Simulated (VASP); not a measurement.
Here is a VASP 6.6.1 calculation.

File INCAR:

```
SYSTEM = CdOs3N
PREC = Accurate ; ENCUT = 600
EDIFF = 1E-6 ; ISMEAR = -1
SIGMA = 0.1 ; LREAL = .FALSE.
LASPH = .TRUE. ; NELM = 120
ALGO = Normal ; ISIF = 2
LWAVE = .FALSE. ; LCHARG = .FALSE.
GGA = PE ; NBANDS = 28
GGA_COMPAT = .FALSE.
```

Contents of KPOINTS:

```
regular mesh
0
G
  5 5 5
  0 0 0
```

The input POSCAR:

```
CdOs3N
1.0
    3.9716570000      0.0000000000      0.0000000000
    0.0000000000      3.9716570000      0.0000000000
    0.0000000000      0.0000000000      3.9716570000
Cd Os N
1 3 1
Direct
    0.0000000000      0.0000000000      0.0000000000
    0.0000000000      0.5000000000      0.5000000000
    0.5000000000      0.0000000000      0.5000000000
    0.5000000000      0.5000000000      0.0000000000
    0.5000000000      0.5000000000      0.5000000000
```

Potentials or basis: VASP PAW PBE potentials, release 64 (Cd, Os, N).

Run with:

```console
$ cat potpaw_PBE.64/Cd/POTCAR potpaw_PBE.64/Os/POTCAR potpaw_PBE.64/N/POTCAR > POTCAR
$ mpirun -np 1 vasp_std > vasp.out
```

Estimate the band gap on the k mesh.

zero (an odd number of electrons rules out a gap without spin polarisation).

Predict the pressure.

39.3 GPa.

Caveat: the cell stands under pressure; spin-orbit coupling is left out, which moves the levels of the heavy elements.

The PBE single point behind this (5 atoms in its input) took 17 s on one MPI rank of Intel Xeon 8481C. The host was shared with other jobs.
